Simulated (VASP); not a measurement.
The system is Ag.

```
Ag
1.0
    -1.65152    1.65152    1.65152
     1.65152   -1.65152    1.65152
     1.65152    1.65152   -1.65152
Ag
1
Direct
  0.00000 0.00000 0.00000
```

This isn't the form of Ag at room conditions, which is fcc.

Base run:

```yaml
Program: VASP 6.6.1
Functional: PBEsol
Potentials_or_basis: VASP PAW PBE potentials, release 64 (Ag)
Cutoff: 400 eV
k_mesh: 16 × 16 × 16
Occupations: fermi-dirac, width 0.08 eV
Spin: no spin polarisation
```

Its results: band gap on the k mesh zero (an odd number of electrons rules out a gap without spin polarisation); pressure -7.1 GPa.

Q: The run is repeated on the same cell with these changes: functional from PBEsol to LDA; potentials or basis from VASP PAW PBE potentials, release 64 (Ag) to VASP PAW LDA potentials, release 64 (Ag). What comes out?

A: Band gap on the k mesh zero (an odd number of electrons rules out a gap without spin polarisation); pressure -11.1 GPa.

Caveats: the cell stands under tension; the PAW data sets were made with another functional, which shifts forces and pressure a little (at least some runs).

Of two timed runs behind this, the shorter needed 10 s of wall time and the longer 28 s, on one MPI rank of Intel Xeon (Emerald Rapids) or Intel Xeon 8481C. Launch command: `mpirun -np 1 vasp_std > vasp.out`. The hosts were shared with other jobs.
